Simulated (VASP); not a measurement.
Ta2N:

```
CELL_PARAMETERS angstrom
3.11286 0.00000 0.00000
-1.55643 2.69582 0.00000
0.00000 0.00000 4.86984
ATOMIC_POSITIONS crystal
Ta 0.66667 0.33333 0.74529
Ta 0.33333 0.66667 0.25471
N 0.00000 0.00000 0.00000
```

| Quantity | Value |
| --- | --- |
| Program | VASP 6.6.1 |
| Task | relaxation of cell and atoms |
| Functional | PBEsol |
| Potentials or basis | VASP PAW PBE potentials, release 64 (Ta_pv, N) |
| Cutoff | 600 eV |
| k mesh | 6 × 6 × 4 |
| Occupations | gaussian, width 0.1 eV |
| Spin | no spin polarisation |

At the start: pressure -8.6 GPa; volume 13.62 Å³/atom.

Question: How do energy, volume and symmetry change on relaxing?

Answer: Over 6 steps the energy falls by 12.6 meV/atom and the volume is 13.24 Å³/atom (-2.8 %); space group P-3m1 (No. 164, to 0.1 Å) before and after.

The path:
```
step  energy change (eV)  largest force (eV/Å)  pressure (GPa)  volume (Å³)
   1              0.0000                0.5030           -8.62        40.87
   2              0.2384                1.1700           29.77        36.68
   3             -0.0367                0.1659           -0.03        39.69
   4             -0.0367                0.1544            0.25        39.65
   5             -0.0367                0.1463            0.44        39.63
   6             -0.0377                0.0422            0.22        39.71
```

Final structure:
```
Ta N
1.0
     3.08493    0.00000    0.00000
    -1.54246    2.67163    0.00000
     0.00000    0.00000    4.81794
Ta N
2 1
Direct
  0.66667 0.33333 0.74797
  0.33333 0.66667 0.25203
  0.00000 0.00000 0.00000
```

Caveat: the k points lie up to 0.39 Å⁻¹ apart in the final cell, too coarse for converged energies and pressures of a metal; the PAW data sets were made with another functional, which shifts forces and pressure a little; the relaxation stopped at a loose force limit of 0.05 eV/Å, so its end isn't a converged minimum.

Timing: the PBEsol cell relaxation behind this (3 atoms in its input) took 94 s (wall time) on one MPI rank of Intel Xeon 8481C. Command: `mpirun -np 1 vasp_std > vasp.out`. The host was shared, so the time is rough.
